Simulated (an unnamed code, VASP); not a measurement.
# KGe3Pb: VASP beside the unnamed code

The input INCAR:

```
SYSTEM = KGe3Pb
PREC = Accurate
ENCUT = 600
EDIFF = 1E-7
ISMEAR = 0
SIGMA = 0.1
LREAL = .FALSE.
LASPH = .TRUE.
NELM = 100
ALGO = Normal
ISIF = 3
LWAVE = .FALSE.
LCHARG = .FALSE.
GGA = PE
IBRION = 2
NSW = 90
EDIFFG = -0.04
```

Contents of KPOINTS:

```
regular mesh
0
G
  4 4 4
  0 0 0
```

POSCAR

```
KGe3Pb
1.0
    4.8548957704      0.0000000000      0.0000000000
    0.0000000000      4.8548957704      0.0000000000
    0.0000000000      0.0000000000      4.8548957704
K Ge Pb
1 3 1
Direct
    0.0000000000      0.0000000000      0.0000000000
    0.0000000000      0.5000000000      0.5000000000
    0.5000000000      0.0000000000      0.5000000000
    0.5000000000      0.5000000000      0.0000000000
    0.5000000000      0.5000000000      0.5000000000
```

Input for the unnamed code:

```yaml
crystal:
  lattice:
    - [4.8548957704, 0.0, 0.0]
    - [0.0, 4.8548957704, 0.0]
    - [0.0, 0.0, 4.8548957704]
  atoms:
    - { symbol: K, position: [0.0, 0.0, 0.0] }
    - { symbol: Ge, position: [0.0, 0.5, 0.5] }
    - { symbol: Ge, position: [0.5, 0.0, 0.5] }
    - { symbol: Ge, position: [0.5, 0.5, 0.0] }
    - { symbol: Pb, position: [0.5, 0.5, 0.5] }
basis:
  ecutwfc: 420
kpoints:
  mp_grid: { grid: [4, 4, 4] }
hamiltonian:
  xc: pbe
scf:
  occupations: { method: gaussian, width: 0.1 }
  lower_state_search: "off"
output:
  forces: true
  stress: true
  eigenvalues: true
relax:
  adjacent_minimum: "off"
  f_tol: 0.04
  max_steps: 70
  cell: { stress_tol: 0.4 }
```

Alike in both runs: task relaxation of cell and atoms; functional PBE; k mesh 4 × 4 × 4; occupations gaussian, width 0.1 eV; no spin polarisation.

|  | VASP | unnamed code |
| --- | --- | --- |
| version | VASP 6.6.1 | unnamed code |
| potentials or method | VASP PAW PBE potentials, release 64 (K_sv, Ge_d, Pb_d) | scalar-relativistic, plane waves, PAW |
| plane-wave cutoff (eV) | 600 | 420 |
| valence electrons in the cell | 65 | 65 |

VASP gave:

| Quantity | Value |
| --- | --- |
| gap on the k mesh at the Fermi level, each at its own relaxed structure (eV) | none |
| relaxed volume (Å³/atom) | 35.84 |
| relaxed length of the cell vector where the two differ most in proportion (Å) | 5.638 |

Problem. What did the unnamed code give for the same quantities?

Solution. gap on the k mesh at the Fermi level, each at its own relaxed structure (eV): none; relaxed volume (Å³/atom): 35.86; relaxed length of the cell vector where the two differ most in proportion (Å): 5.639.

A gap of «none» marks a metal or a gap that the smearing closes.

Spin-orbit coupling is off throughout. Noted on VASP's run: the volume moved by over 15 %.

Run times:

- unnamed code: 38 s of wall time on 1 thread of an Arm Neoverse V1, started by `dft run input.yaml --threads 1 --pin off --max-ram 2560MiB --backend cpu --events-out ev --progress --plain --runs-dir out`.

Each run was timed once on a host shared with other jobs, which can slow it. The unnamed code's time covers its whole relaxation, of 9 steps. The unnamed code was a development build.
